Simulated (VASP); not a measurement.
# Nb (Im-3m) in VASP: further runs

The runs below take Nb through single point, with PBE.

All numbers are computed with VASP 6.6.1; they aren't measurements. Logs are shortened: lines on timing, memory, paths and dates and some standing lists are left out, and cuts for length are marked.

### 1 The cell of the first run

The structure is cubic, space group Im-3m (No. 229). Conventional cell: a = 3.328 Å, b = 3.328 Å, c = 3.328 Å, α = 90.00°, β = 90.00°, γ = 90.00°. Nb (site symmetry m-3m) has 14 Nb at 2.88 to 3.33 Å within 3.8 Å.

### 2 Single point, PBE

Input file INCAR:

```
PREC = Accurate ; ENCUT = 500
EDIFF = 1E-6 ; ISMEAR = 0
SIGMA = 0.1 ; LREAL = F
LASPH = T ; NELM = 120
ALGO = Normal ; ISIF = 2
LWAVE = F ; LCHARG = F
GGA = PE ; NBANDS = 12
GGA_COMPAT = F
```

Input file KPOINTS:

```
regular mesh
0
Gamma
  6 6 6
```

Input file POSCAR:

```
Nb
1.0
   -1.6639500000      1.6639500000      1.6639500000
    1.6639500000     -1.6639500000      1.6639500000
    1.6639500000      1.6639500000     -1.6639500000
Nb
1
Direct
    0.0000000000      0.0000000000      0.0000000000
```

Potentials or basis: VASP PAW PBE potentials, release 64 (Nb_sv).

The run is started by

```console
$ cat potpaw_PBE.64/Nb_sv/POTCAR > POTCAR
$ mpirun -np 1 vasp_std > vasp.out
```

OUTCAR:

```text
PREC = Accurate
   ENCUT = 500
   EDIFF = 1E-6
   ISMEAR = 0
   LREAL = F
   LASPH = T
   NELM = 120
   ISIF = 2
   GGA = PE

 ion  position               nearest neighbor table
   1  0.000  0.000  0.000-

  LATTYP: Found a body centered cubic cell.
 ALAT       =     3.3279000000

  Lattice vectors:

 A1 = (  -1.6639500000,   1.6639500000,   1.6639500000)
 A2 = (   1.6639500000,  -1.6639500000,   1.6639500000)
 A3 = (   1.6639500000,   1.6639500000,  -1.6639500000)

Analysis of symmetry for initial positions (statically):
=====================================================================
 Subroutine PRICEL returns:
 Original cell was already a primitive cell.

 Routine SETGRP: Setting up the symmetry group for a
 body centered cubic supercell.

 Subroutine GETGRP returns: Found 48 space group operations
 (whereof 48 operations were pure point group operations)
 out of a pool of 48 trial point group operations.

The static configuration has the point symmetry O_h .

Analysis of symmetry for dynamics (positions and initial velocities):
=====================================================================
 Subroutine PRICEL returns:
 Original cell was already a primitive cell.

 Routine SETGRP: Setting up the symmetry group for a
 body centered cubic supercell.

 Subroutine GETGRP returns: Found 48 space group operations
 (whereof 48 operations were pure point group operations)
 out of a pool of 48 trial point group operations.

The dynamic configuration has the point symmetry O_h .

 Subroutine INISYM returns: Found 48 space group operations
 (whereof 48 operations are pure point group operations),
 and found     1 'primitive' translations

----------------------------------------------------------------------------------------

                                     Primitive cell

  volume of cell :      18.4281

  direct lattice vectors                    reciprocal lattice vectors
    -1.663950000  1.663950000  1.663950000     0.000000000  0.300489798  0.300489798
     1.663950000 -1.663950000  1.663950000     0.300489798  0.000000000  0.300489798
     1.663950000  1.663950000 -1.663950000     0.300489798  0.300489798  0.000000000

  length of vectors
     2.882045941  2.882045941  2.882045941     0.424956748  0.424956748  0.424956748

  position of ions in fractional coordinates (direct lattice)
     0.000000000  0.000000000  0.000000000

  ion indices of the primitive-cell ions
   primitive index   ion index
                 1           1

----------------------------------------------------------------------------------------

 KPOINTS: regular mesh

Automatic generation of k-mesh.
 Grid dimensions read from file:
 generate k-points for:    6    6    6

 Generating k-lattice:

  Cartesian coordinates                     Fractional coordinates (reciprocal lattice)
     0.000000000  0.050081633  0.050081633     0.166666667  0.000000000  0.000000000
     0.050081633  0.000000000  0.050081633     0.000000000  0.166666667  0.000000000
     0.050081633  0.050081633  0.000000000     0.000000000  0.000000000  0.166666667

  Length of vectors
     0.070826125  0.070826125  0.070826125

  Shift w.r.t. Gamma in fractional coordinates (k-lattice)
     0.000000000  0.000000000  0.000000000

 Subroutine IBZKPT returns following result:
 ===========================================

 Found     16 irreducible k-points:

 Following reciprocal coordinates:
            Coordinates               Weight
  0.000000  0.000000  0.000000      1.000000
  0.166667  0.000000  0.000000     12.000000
  0.333333  0.000000  0.000000     12.000000
  0.500000  0.000000  0.000000      6.000000
  0.166667  0.166667  0.000000     24.000000
  0.333333  0.166667  0.000000     48.000000
[... 8 lines left out ...]
  0.500000  0.500000  0.333333     12.000000
  0.500000  0.500000  0.500000      1.000000
   k-points           NKPTS =     16   k-points in BZ     NKDIM =     16   number of bands    NBANDS=     12
   number of dos      NEDOS =    301   number of ions     NIONS =      1
   total plane-waves  NPLWV =  13824
   dimension x,y,z NGX =    24 NGY =   24 NGZ =   24
   dimension x,y,z NGXF=    48 NGYF=   48 NGZF=   48
   ions per type =               1
   NGX,Y,Z   is equivalent  to a cutoff of  13.84, 13.84, 13.84 a.u.
   NGXF,Y,Z  is equivalent  to a cutoff of  27.69, 27.69, 27.69 a.u.
 SYSTEM =  unknown system
   PREC   = accura    normal or accurate (medium, high low for compatibility)
   ISTART =      0    job   : 0-new  1-cont  2-samecut
   ICHARG =      2    charge: 1-file 2-atom 10-const
   ISPIN  =      1    spin polarized calculation?
   LNONCOLLINEAR =      F non collinear calculations
   LSORBIT =      F    spin-orbit coupling
   LASPH  =      T    aspherical Exc in radial PAW
   ENCUT  =  500.0 eV  36.75 Ry    6.06 a.u.   5.25  5.25  5.25*2*pi/ulx,y,z
   NELM   =    120;   NELMIN=  2; NELMDL= -5     # of ELM steps
   EDIFF  = 0.1E-05   stopping-criterion for ELM
   LREAL  =      F    real-space projection
   EDIFFG = 0.1E-04   stopping-criterion for IOM
   NSW    =      0    number of steps for IOM
   IBRION =     -1    ionic relax: 0-MD 1-quasi-New 2-CG
   NFREE  =      0    steps in history (QN), initial steepest desc. (CG)
   ISIF   =      2    stress and relaxation
   ISYM   =      2    0-nonsym 1-usesym 2-fastsym
   POTIM  = 0.5000    time-step for ionic-motion
   TEBEG  =    0.0;   TEEND  =   0.0 temperature during run
   PSTRESS=    0.0 pullay stress
   NELECT =      13.0000    total number of electrons
   NUPDOWN=      -1.0000    fix difference up-down
   EMIN   =  10.00;   EMAX   =-10.00  energy-range for DOS
   EFERMI =   0.00;   METHOD = LEGACY
   ISMEAR =     0;   SIGMA  =   0.10  broadening in eV -4-tet -1-fermi 0-gaus
   EFERMI_NEDOS =   21; number of points for ismear=-14 and -15
   IALGO  =     38    algorithm
   IMIX   =      4    mixing-type and parameters
     AMIX     =   0.40;   BMIX     =  1.00
     AMIX_MAG =   1.60;   BMIX_MAG =  1.00
  volume/ion in A,a.u.               =      18.43       124.36
  Fermi-wavevector in a.u.,A,eV,Ry     =   1.457345  2.753983 28.896790  2.123854
  Thomas-Fermi vector in A             =   2.574157
   LORBIT       =      0    0 simple, 1 ext, 2 COOP (PROOUT), +10 PAW based schemes
   GGA     = PE    functional components
   LHFCALC =     F    Hartree Fock is set to
   AEXX    =    0.0000 exact exchange contribution
   IVDW    =     0    specifies the selected vdW correction
   LEPSILON=     F    determine dielectric tensor
   LRPA    =     F    only Hartree local field effects (RPA)
 non-spin polarized calculation
 Gauss-broadening in eV      SIGMA  =   0.10
  energy-cutoff  :      500.00
  volume of cell :       18.43
 maximum number of plane-waves:       476
 NGX is ok and might be reduce to    24

 number of electron      12.9999999 magnetization

 Free energy of the ion-electron system (eV)
  ---------------------------------------------------
  ext. energy  EPLUGINS =         0.00000000
  ---------------------------------------------------
  free energy    TOTEN  =       -10.19715987 eV

  energy without entropy =      -10.19392664  energy(sigma->0) =      -10.19554325

 E-fermi :  10.9792     XC(G=0): -12.3679

 val. band max:       10.8091108707   @ k =   0.3333   0.1667   0.1667
 cond. band min:      11.0299894937   @ k =   0.1667   0.0000   0.0000
 fundamental gap:      0.2208786230
 Fermi energy:        10.9792482107

 k-point     1 :       0.0000    0.0000    0.0000
  band No.  band energies     occupation
      1     -43.4365      2.00000
      2     -18.7875      2.00000
      3     -18.7875      2.00000
      4     -18.7875      2.00000
      5       4.9708      2.00000
      6      11.2912      0.00001
      7      11.2912      0.00001
      8      11.2912      0.00001
      9      14.1235      0.00000
     10      14.1235      0.00000
     11      25.0194      0.00000
     12      25.0194      0.00000

 k-point     2 :       0.1667    0.0000    0.0000
  band No.  band energies     occupation
      1     -43.3811      2.00000
      2     -19.1231      2.00000
      3     -18.8907      2.00000
      4     -18.7902      2.00000
      5       5.9951      2.00000
      6      10.6968      1.99993
      7      11.0300      0.47301
      8      12.3326      0.00000
      9      13.5584      0.00000
     10      14.1587      0.00000
     11      25.5710      0.00000
     12      26.7504      0.00000

 k-point     3 :       0.3333    0.0000    0.0000
  band No.  band energies     occupation
      1     -43.2686      2.00000
      2     -19.7564      2.00000
      3     -19.0914      2.00000
      4     -18.7958      2.00000
      5       7.3612      2.00000
      6       9.7279      2.00000
      7      11.2559      0.00009
      8      13.9325      0.00000
      9      14.4789      0.00000
     10      15.0367      0.00000
     11      23.8869      0.00000
     12      24.9499      0.00000
[... 166 lines left out ...]
 k-point    15 :       0.5000    0.5000    0.3333
  band No.  band energies     occupation
      1     -43.0935      2.00000
      2     -19.7607      2.00000
      3     -19.5447      2.00000
      4     -19.4527      2.00000
      5       7.8896      2.00000
      6       8.1511      2.00000
      7      13.4104      0.00000
      8      13.7432      0.00000
      9      16.5600      0.00000
     10      19.4171      0.00000
     11      21.1143      0.00000
     12      22.7159      0.00000

 k-point    16 :       0.5000    0.5000    0.5000
  band No.  band energies     occupation
      1     -43.0536      2.00000
      2     -19.6582      2.00000
      3     -19.6582      2.00000
      4     -19.6582      2.00000
      5       7.2984      2.00000
      6       7.2984      2.00000
      7      16.3843      0.00000
      8      16.3843      0.00000
      9      16.3843      0.00000
     10      19.7614      0.00000
     11      19.7614      0.00000
     12      19.7614      0.00000

------------------------ aborting loop because EDIFF is reached ----------------------------------------

  FORCE on cell =-STRESS in cart. coord.  units (eV):
  Direction    XX          YY          ZZ          XY          YZ          ZX
  --------------------------------------------------------------------------------------
  -------------------------------------------------------------------------------------
  Total       -0.6563468     -0.6563468     -0.6563468      0.0000000      0.0000000     -0.0000000
  in kB      -57.0641240    -57.0641240    -57.0641240      0.0000000      0.0000000     -0.0000000
  external PRESSURE =     -57.0641240 kB  Pullay stress =       0.0000000 kB

 VOLUME and BASIS-vectors are now :
 -----------------------------------------------------------------------------
  energy-cutoff  :      500.00
  volume of cell :       18.43
      direct lattice vectors                 reciprocal lattice vectors
    -1.663950000  1.663950000  1.663950000     0.000000000  0.300489798  0.300489798
     1.663950000 -1.663950000  1.663950000     0.300489798  0.000000000  0.300489798
     1.663950000  1.663950000 -1.663950000     0.300489798  0.300489798  0.000000000

 POSITION                                       TOTAL-FORCE (eV/Angst)
 -----------------------------------------------------------------------------------
      0.00000      0.00000      0.00000        -0.000000     -0.000000      0.000000
 -----------------------------------------------------------------------------------
    total drift:                                0.000000      0.000000     -0.000000

  FREE ENERGIE OF THE ION-ELECTRON SYSTEM (eV)
  ---------------------------------------------------
  free  energy   TOTEN  =       -10.1971598710 eV

  energy  without entropy=      -10.1939266359  energy(sigma->0) =      -10.19554325
```

It took 8.2 s on 1 thread of Intel Xeon (Emerald Rapids), shared host; peak memory 0.13 GiB.

What came out:

```
Free energy            : -10.1972 eV
Pressure               : -5.7 GPa
Band gap on the k mesh : zero (an odd number of electrons rules out a gap without spin polarisation)
```

Caveat: the k points lie up to 0.45 Å⁻¹ apart, too coarse for converged energies and pressures of a metal.

### 3 Single point, PBE

Input file INCAR:

```
PREC = Accurate ; ENCUT = 500
EDIFF = 1E-6 ; ISMEAR = 0
SIGMA = 0.1 ; LREAL = F
LASPH = T ; NELM = 120
ALGO = Normal ; ISIF = 2
LWAVE = F ; LCHARG = T
GGA = PE ; LELF = T
LVHAR = T ; NBANDS = 12
GGA_COMPAT = F
```

Input file KPOINTS:

```
Automatic mesh
0
Gamma
  14 14 14
```

POSCAR is that of step 2.

Potentials or basis: VASP PAW PBE potentials, release 64 (Nb_sv).

The run is started by

```console
$ cat potpaw_PBE.64/Nb_sv/POTCAR > POTCAR
$ mpirun -np 1 vasp_std > vasp.out
```

Run time: 22 s. Hardware: 1 thread of Intel Xeon 8481C, shared host; peak memory 0.15 GiB.

The run converged. Its results:

```yaml
Free_energy: -10.2136 eV
Pressure: -2.7 GPa
Band_gap_on_the_k_mesh: zero (an odd number of electrons rules out a gap without spin polarisation)
```

Levels at points of the mesh, in eV from the Fermi level:
```csv
k point,band 3,band 4,band 5,band 6,band 7,band 8,band 9,band 10
"(0.00, 0.00, 0.00)",-29.75,-29.75,-5.91,0.36,0.36,0.36,3.20,3.20
"(0.50, 0.00, 0.00)",-30.15,-29.77,-3.63,-1.60,2.17,3.22,3.88,6.18
"(0.50, 0.50, 0.50)",-30.62,-30.62,-3.60,-3.60,5.44,5.44,5.44,8.88
```

(Part 1 of 2 ends here.)

The gap in the log of VASP goes by the Fermi energy; the results here count the filled bands.